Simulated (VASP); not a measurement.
# B5C2 (P4/mmm) in VASP: relaxation of cell and atoms with PBE

Aim: the relaxation of cell and atoms of B5C2 with PBE.

Program: VASP 6.6.1. These are calculated values, not measurements. Logs are shortened: lines on timing, memory, paths and dates and some standing lists are left out, and cuts for length are marked.

## Step 1: The cell of the first run

It takes space group P4/mmm (No. 123, tetragonal). The conventional cell has a = 4.533 Å, b = 4.533 Å, c = 3.424 Å, α = 90.00°, β = 90.00°, γ = 90.00°. B (site symmetry 4/mmm) has 4 C at 2.27 Å and 16 B at 2.94 Å within 3.0 Å. B (site symmetry m2m) has 3 B at 1.55 to 2.11 Å and 2 C at 1.88 Å within 2.2 Å. Within 2.5 Å of C (site symmetry mmm) lie 6 B at 1.88 to 2.27 Å.

The cell was generated, and may not be a known phase.

## Step 2: Relaxation of cell and atoms, PBE

The input, INCAR:

```
SYSTEM = B5C2
ALGO = Normal
EDIFF = 1E-7
EDIFFG = -0.08
ENCUT = 600
GGA = PE
GGA_COMPAT = .False.
IBRION = 2
ISIF = 3
ISMEAR = 0
LASPH = .True.
LCHARG = .False.
LREAL = .False.
LWAVE = .False.
NELM = 120
NELMIN = 4
NSW = 36
PREC = Accurate
SIGMA = 0.2
```

The input, KPOINTS:

```
k-points
0
Gamma
  4 4 5
  0 0 0
```

The input, POSCAR:

```
B5C2
1.0
    4.5326007100      0.0000000000      0.0000000000
    0.0000000000      4.5326007100      0.0000000000
    0.0000000000      0.0000000000      3.4242746600
B C
5 2
Direct
    0.0000000000      0.0000000000      0.0000000000
    0.1708129300      0.5000000000      0.5000000000
    0.8291870700      0.5000000000      0.5000000000
    0.5000000000      0.8291870700      0.5000000000
    0.5000000000      0.1708129300      0.5000000000
    0.5000000000      0.0000000000      0.0000000000
    0.0000000000      0.5000000000      0.0000000000
```

Potentials or basis: VASP PAW PBE potentials, release 64 (B, C).

Started as:

```
$ cat potpaw_PBE.64/B/POTCAR potpaw_PBE.64/C/POTCAR > POTCAR
$ mpirun -np 1 vasp_std > vasp.out
```

OUTCAR:

```text
SYSTEM = B5C2
   EDIFF = 1E-7
   EDIFFG = -0.08
   ENCUT = 600
   GGA = PE
   IBRION = 2
   ISIF = 3
   ISMEAR = 0
   LASPH = .True.
   LREAL = .False.
   NELM = 120
   NELMIN = 4
   NSW = 36
   PREC = Accurate

 ion  position               nearest neighbor table
   1  0.000  0.000  0.000-
   2  0.171  0.500  0.500-   3 1.55   7 1.88   7 1.88   4 2.11   5 2.11
   3  0.829  0.500  0.500-   2 1.55   7 1.88   7 1.88   4 2.11   5 2.11
   4  0.500  0.829  0.500-   5 1.55   6 1.88   6 1.88   3 2.11   2 2.11
   5  0.500  0.171  0.500-   4 1.55   6 1.88   6 1.88   3 2.11   2 2.11
   6  0.500  0.000  0.000-   4 1.88   5 1.88   4 1.88   5 1.88
   7  0.000  0.500  0.000-   2 1.88   3 1.88   2 1.88   3 1.88

  LATTYP: Found a simple tetragonal cell.
 ALAT       =     4.5326007100
 C/A-ratio  =     0.7554767956

  Lattice vectors:

 A1 = (   4.5326007100,   0.0000000000,   0.0000000000)
 A2 = (   0.0000000000,   4.5326007100,   0.0000000000)
 A3 = (   0.0000000000,   0.0000000000,   3.4242746600)

Analysis of symmetry for initial positions (statically):
=====================================================================
 Subroutine PRICEL returns:
 Original cell was already a primitive cell.

 Routine SETGRP: Setting up the symmetry group for a
 simple tetragonal supercell.

 Subroutine GETGRP returns: Found 16 space group operations
 (whereof 16 operations were pure point group operations)
 out of a pool of 16 trial point group operations.

The static configuration has the point symmetry D_4h.

Analysis of symmetry for dynamics (positions and initial velocities):
=====================================================================
 Subroutine PRICEL returns:
 Original cell was already a primitive cell.

 Routine SETGRP: Setting up the symmetry group for a
 simple tetragonal supercell.

 Subroutine GETGRP returns: Found 16 space group operations
 (whereof 16 operations were pure point group operations)
 out of a pool of 16 trial point group operations.

The dynamic configuration has the point symmetry D_4h.

 Subroutine INISYM returns: Found 16 space group operations
 (whereof 16 operations are pure point group operations),
 and found     1 'primitive' translations

----------------------------------------------------------------------------------------

                                     Primitive cell

  volume of cell :      70.3499

  direct lattice vectors                    reciprocal lattice vectors
     4.532600710  0.000000000  0.000000000     0.220623890  0.000000000  0.000000000
     0.000000000  4.532600710  0.000000000     0.000000000  0.220623890  0.000000000
     0.000000000  0.000000000  3.424274660     0.000000000  0.000000000  0.292032649

  length of vectors
     4.532600710  4.532600710  3.424274660     0.220623890  0.220623890  0.292032649

  position of ions in fractional coordinates (direct lattice)
     0.000000000  0.000000000  0.000000000
     0.170812930  0.500000000  0.500000000
     0.829187070  0.500000000  0.500000000
     0.500000000  0.829187070  0.500000000
     0.500000000  0.170812930  0.500000000
     0.500000000  0.000000000  0.000000000
     0.000000000  0.500000000  0.000000000

  ion indices of the primitive-cell ions
   primitive index   ion index
                 1           1
                 2           2
                 3           3
                 4           4
                 5           5
                 6           6
                 7           7

----------------------------------------------------------------------------------------

 KPOINTS: k-points

Automatic generation of k-mesh.
 Grid dimensions read from file:
 generate k-points for:    4    4    5

 Generating k-lattice:

  Cartesian coordinates                     Fractional coordinates (reciprocal lattice)
     0.055155972  0.000000000  0.000000000     0.250000000  0.000000000  0.000000000
     0.000000000  0.055155972  0.000000000     0.000000000  0.250000000  0.000000000
     0.000000000  0.000000000  0.058406530     0.000000000  0.000000000  0.200000000

  Length of vectors
     0.055155972  0.055155972  0.058406530

  Shift w.r.t. Gamma in fractional coordinates (k-lattice)
     0.000000000  0.000000000  0.000000000

 Subroutine IBZKPT returns following result:
 ===========================================

 Found     18 irreducible k-points:

 Following reciprocal coordinates:
            Coordinates               Weight
  0.000000  0.000000  0.000000      1.000000
  0.250000  0.000000  0.000000      4.000000
  0.500000  0.000000  0.000000      2.000000
  0.250000  0.250000  0.000000      4.000000
  0.500000  0.250000  0.000000      4.000000
  0.500000  0.500000  0.000000      1.000000
[... 10 lines left out ...]
  0.500000  0.250000  0.400000      8.000000
  0.500000  0.500000  0.400000      2.000000
   k-points           NKPTS =     18   k-points in BZ     NKDIM =     18   number of bands    NBANDS=     15
   number of dos      NEDOS =    301   number of ions     NIONS =      7
   total plane-waves  NPLWV =  36288
   dimension x,y,z NGX =    36 NGY =   36 NGZ =   28
   dimension x,y,z NGXF=    72 NGYF=   72 NGZF=   56
   ions per type =               5   2
   NGX,Y,Z   is equivalent  to a cutoff of  13.20, 13.20, 13.59 a.u.
   NGXF,Y,Z  is equivalent  to a cutoff of  26.41, 26.41, 27.19 a.u.
 SYSTEM =  B5C2
   PREC   = accura    normal or accurate (medium, high low for compatibility)
   ISTART =      0    job   : 0-new  1-cont  2-samecut
   ICHARG =      2    charge: 1-file 2-atom 10-const
   ISPIN  =      1    spin polarized calculation?
   LNONCOLLINEAR =      F non collinear calculations
   LSORBIT =      F    spin-orbit coupling
   LASPH  =      T    aspherical Exc in radial PAW
   ENCUT  =  600.0 eV  44.10 Ry    6.64 a.u.   9.05  9.05  6.84*2*pi/ulx,y,z
   NELM   =    120;   NELMIN=  4; NELMDL= -5     # of ELM steps
   EDIFF  = 0.1E-06   stopping-criterion for ELM
   LREAL  =      F    real-space projection
   EDIFFG = -.8E-01   stopping-criterion for IOM
   NSW    =     36    number of steps for IOM
   IBRION =      2    ionic relax: 0-MD 1-quasi-New 2-CG
   NFREE  =      1    steps in history (QN), initial steepest desc. (CG)
   ISIF   =      3    stress and relaxation
   ISYM   =      2    0-nonsym 1-usesym 2-fastsym
   POTIM  = 0.5000    time-step for ionic-motion
   TEBEG  =    0.0;   TEEND  =   0.0 temperature during run
   PSTRESS=    0.0 pullay stress
   NELECT =      23.0000    total number of electrons
   NUPDOWN=      -1.0000    fix difference up-down
   EMIN   =  10.00;   EMAX   =-10.00  energy-range for DOS
   EFERMI =   0.00;   METHOD = LEGACY
   ISMEAR =     0;   SIGMA  =   0.20  broadening in eV -4-tet -1-fermi 0-gaus
   EFERMI_NEDOS =   21; number of points for ismear=-14 and -15
   IALGO  =     38    algorithm
   IMIX   =      4    mixing-type and parameters
     AMIX     =   0.40;   BMIX     =  1.00
     AMIX_MAG =   1.60;   BMIX_MAG =  1.00
  volume/ion in A,a.u.               =      10.05        67.82
  Fermi-wavevector in a.u.,A,eV,Ry     =   1.127794  2.131221 17.305499  1.271918
  Thomas-Fermi vector in A             =   2.264481
   LORBIT       =      0    0 simple, 1 ext, 2 COOP (PROOUT), +10 PAW based schemes
   GGA     = PE    functional components
   LHFCALC =     F    Hartree Fock is set to
   AEXX    =    0.0000 exact exchange contribution
   IVDW    =     0    specifies the selected vdW correction
   LEPSILON=     F    determine dielectric tensor
   LRPA    =     F    only Hartree local field effects (RPA)
 conjugate gradient relaxation of ions
 non-spin polarized calculation
 Gauss-broadening in eV      SIGMA  =   0.20
  energy-cutoff  :      600.00
  volume of cell :       70.35
 maximum number of plane-waves:      2377
   NGX = 19   NGY = 19   NGZ = 13

--------------------------------------- Ionic step        1  -------------------------------------------

 number of electron      23.0000000 magnetization

 Free energy of the ion-electron system (eV)
  ---------------------------------------------------
  ext. energy  EPLUGINS =         0.00000000
  ---------------------------------------------------
  free energy    TOTEN  =       -37.02936513 eV

  energy without entropy =      -36.98086340  energy(sigma->0) =      -37.00511427

------------------------ aborting loop because EDIFF is reached ----------------------------------------

  FORCE on cell =-STRESS in cart. coord.  units (eV):
  Direction    XX          YY          ZZ          XY          YZ          ZX
  --------------------------------------------------------------------------------------
  -------------------------------------------------------------------------------------
  Total       -4.6685315     -4.6685315    -27.7973021      0.0000000      0.0000000      0.0000000
  in kB     -106.3230342   -106.3230342   -633.0670533      0.0000000      0.0000000      0.0000000
  external PRESSURE =    -281.9043739 kB  Pullay stress =       0.0000000 kB
[... 272 lines left out ...]
  energy  without entropy=      -44.8821269856  energy(sigma->0) =      -44.89709673

--------------------------------------- Ionic step        8  -------------------------------------------

 number of electron      23.0000001 magnetization

 Free energy of the ion-electron system (eV)
  ---------------------------------------------------
  ext. energy  EPLUGINS =         0.00000000
  ---------------------------------------------------
  free energy    TOTEN  =       -44.95707355 eV

  energy without entropy =      -44.92947896  energy(sigma->0) =      -44.94327625

 E-fermi :   6.4974     XC(G=0): -11.9009

 val. band max:        6.4773487109   @ k =   0.5000   0.5000   0.2000
 cond. band min:       6.5803634346   @ k =   0.0000   0.0000   0.4000
 fundamental gap:      0.1030147237
 Fermi energy:         6.4973645975

 k-point     1 :       0.0000    0.0000    0.0000
  band No.  band energies     occupation
      1     -10.8092      2.00000
      2      -8.2744      2.00000
      3      -2.7515      2.00000
      4      -2.7515      2.00000
      5      -1.7973      2.00000
      6       1.4977      2.00000
      7       2.0391      2.00000
      8       2.2706      2.00000
      9       2.2706      2.00000
     10       3.3632      2.00000
     11       4.4929      2.00000
     12       9.5199      0.00000
     13       9.5199      0.00000
     14      13.8389      0.00000
     15      13.8389      0.00000
[... 338 lines left out ...]
  FREE ENERGIE OF THE ION-ELECTRON SYSTEM (eV)
  ---------------------------------------------------
  free  energy   TOTEN  =       -44.9570735486 eV

  energy  without entropy=      -44.9294789612  energy(sigma->0) =      -44.94327625

 reached required accuracy - stopping structural energy minimisation
```

It took 3.4 min on 1 thread of Intel Xeon 8481C, shared host; peak memory 0.19 GiB.

Results:

```
Free energy                           : -44.9571 eV
Relaxed volume                        : 7.26 Å³/atom
Relaxed cell                          : a = 4.418 Å, b = 4.418 Å, c = 2.603 Å, α = 90.00°, β = 90.00°, γ = 90.00°
Space group after relaxing (to 0.1 Å) : P4/mmm (No. 123)
Energy gained by relaxing             : 1132.5 meV/atom
Ionic steps                           : 8
Pressure after relaxing               : 0.7 GPa
Largest force after relaxing          : 0.034 eV/Å
Band gap on the k mesh                : zero (an odd number of electrons rules out a gap without spin polarisation)
```

Forces on the atoms (eV/Å):
```
B    0.000  0.000  0.000
B    0.034  0.000  0.000
B   -0.034  0.000  0.000
B    0.000 -0.034  0.000
B    0.000  0.034  0.000
C    0.000  0.000  0.000
C    0.000  0.000  0.000
```

The path:
```
step  energy change (eV)  largest force (eV/Å)  pressure (GPa)  volume (Å³)
   1              0.0000                5.5435          -28.19        70.35
   2             -6.9318                3.4905           -9.94        53.27
   3             -6.9312                2.7523          -13.87        54.17
   4             -6.6284                0.7925           43.33        45.28
   5             -7.8224                1.4043            4.35        49.86
   6             -7.8257                1.3139            5.74        49.63
   7             -7.8827                0.8547           -2.00        51.61
   8             -7.9277                0.0335            0.68        50.80
```

Final structure:
```
B C
1.0
     4.41785    0.00000    0.00000
     0.00000    4.41785    0.00000
     0.00000    0.00000    2.60259
B C
5 2
Direct
  0.00000 0.00000 0.00000
  0.21228 0.50000 0.50000
  0.78772 0.50000 0.50000
  0.50000 0.78772 0.50000
  0.50000 0.21228 0.50000
  0.50000 0.00000 0.00000
  0.00000 0.50000 0.00000
```

Caveat: the k points lie up to 0.48 Å⁻¹ apart in the final cell, too coarse for converged energies and pressures of a metal; the volume moved by over 15 % at a fixed basis, so the end points are rough; an odd number of electrons without spin polarisation forces a metal; a magnetic or distorted state may lie lower; the relaxation stopped at a loose force limit of 0.08 eV/Å, so its end isn't a converged minimum.

The gap in the log of VASP goes by the Fermi energy; the results here count the filled bands.